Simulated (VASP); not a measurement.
A run of VASP 6.6.1 is set up as follows.

File POSCAR:

```
In3As2N
1.0
    4.0528923719      0.0000000000      0.0000000000
   -2.0264461860      3.5099077528      0.0000000000
    0.0000000000      0.0000000000     10.0708765897
N As In
1 2 3
Direct
    0.0000000000      0.0000000000      0.0000294106
    0.3333333333      0.6666666667      0.3146010698
    0.6666666667      0.3333333333      0.6784359765
    0.3333333333      0.6666666667      0.0525205013
    0.6666666667      0.3333333333      0.4191705866
    0.0000000000      0.0000000000      0.7852424553
```

File INCAR.step1:

```
ALGO = Normal
EDIFF = 1E-5
ENCUT = 660
GGA = PE
GGA_COMPAT = F
ISMEAR = -1
LASPH = T
LCHARG = F
LREAL = F
LWAVE = T
NBANDS = 36
NELM = 120
PREC = Accurate
SIGMA = 0.02
```

INCAR.step2

```
ALGO = Normal
EDIFF = 1E-6
ENCUT = 660
GGA_COMPAT = F
ISIF = 2
ISMEAR = -1
ISTART = 1
LASPH = T
LCHARG = F
LMIXTAU = T
LREAL = F
LWAVE = F
METAGGA = R2SCAN
NBANDS = 36
NELM = 120
PREC = Accurate
SIGMA = 0.02
```

KPOINTS

```
k-points
0
Gamma
  6 6 2
```

Potentials or basis: VASP PAW PBE potentials, release 64 (N, As, In_d).

Command:

```console
$ cat potpaw_PBE.64/N/POTCAR potpaw_PBE.64/As/POTCAR potpaw_PBE.64/In_d/POTCAR > POTCAR
$ cp INCAR.step1 INCAR
$ mpirun -np 1 vasp_std > vasp.out
$ cp INCAR.step2 INCAR
$ mpirun -np 1 vasp_std > vasp.out
```

Task: Estimate the pressure.

Result: 0.1 GPa.

Task: What does it give for the band gap on the k mesh?

Result: Zero (bands 27 and 28 overlap by 0.09 eV).

Forces on the atoms (eV/Å):
```
N    0.000  0.000  0.016
As   0.000  0.000  0.007
As   0.000  0.000  0.000
In   0.000  0.000  0.017
In   0.000  0.000 -0.004
In   0.000  0.000 -0.037
```

Caveat: semilocal functionals underestimate gaps, and a narrow one can read as zero; the PAW data sets were made with another functional, which shifts forces and pressure a little; spin-orbit coupling is left out, which moves the levels of the heavy elements.

Timing: the r2SCAN single point behind this (6 atoms in its input) took 18 min of wall time on one MPI rank of virtual AMD Turin. The host was shared with other jobs, which can slow a run.
